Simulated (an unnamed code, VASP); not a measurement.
## Hf7Cl: VASP beside the unnamed code

```xyz
8
Lattice="6.8103 0.0000 0.0000 -3.4052 5.8979 0.0000 0.0000 0.0000 5.5172" Properties=species:S:1:pos:R:3 pbc="T T T"
Hf    0.0000    1.9651    2.7586
Hf    1.7033    4.9154    2.7586
Hf   -1.7033    4.9154    2.7586
Hf    5.0953    0.9902    0.0000
Hf    1.7151    0.9902    0.0000
Hf    3.4052    3.9175    0.0000
Hf    0.0000    3.9319    0.0000
Cl    3.4052    1.9660    2.7586
```

Change from the starting cell: species swapped into the LiMg7 type (P-6m2, No. 187).

Alike in both runs: task relaxation of cell and atoms; functional PBE; k mesh 3 × 3 × 3; occupations gaussian, width 0.2 eV; no spin polarisation.

|  | VASP | unnamed code |
| --- | --- | --- |
| version | VASP 6.6.1 | unnamed code |
| potentials or method | VASP PAW PBE potentials, release 64 (Hf_pv, Cl) | scalar-relativistic, plane waves, PAW |
| plane-wave cutoff (eV) | 600 | 420 |
| valence electrons in the cell | 77 | 189 |

The unnamed code gave:

* gap on the k mesh at the Fermi level, each at its own relaxed structure (eV): none
* relaxed volume (Å³/atom): 22.12
* relaxed length of the cell vector where the two differ most in proportion (Å): 6.297

Problem. What did VASP give for the same quantities?

Solution. gap on the k mesh at the Fermi level, each at its own relaxed structure (eV): none; relaxed volume (Å³/atom): 21.90; relaxed length of the cell vector where the two differ most in proportion (Å): 6.270.

A gap of «none» marks a metal or a gap that the smearing closes. VASP's potentials hold 77 valence electrons a cell and the unnamed code's 189, so a difference there can come from the potentials and not from the codes.

The k mesh is coarse, so the values compare programs but aren't converged. Spin-orbit coupling is off throughout. Noted on VASP's run: the volume moved by over 15 %.

Cost of the runs:

|  | VASP | unnamed code |
| --- | --- | --- |
| wall time | not given | 25 s |
| run on | 1 core | 1 thread |
| processor | Intel Xeon Platinum 8259CL (Skylake/Cascade Lake) | AMD EPYC 9R45 (Zen 5) |
| launch command | `mpirun -np 1 vasp_std > vasp.out` | `dft run input.yaml --threads 1 --pin off --max-ram 2560MiB --backend cpu --events-out ev --progress --plain --runs-dir out` |

Each time is that of a single run on a shared host, so it is rough. The unnamed code's time covers its whole relaxation, of 5 steps. The unnamed code was a development build. These times show the scale of the cost.
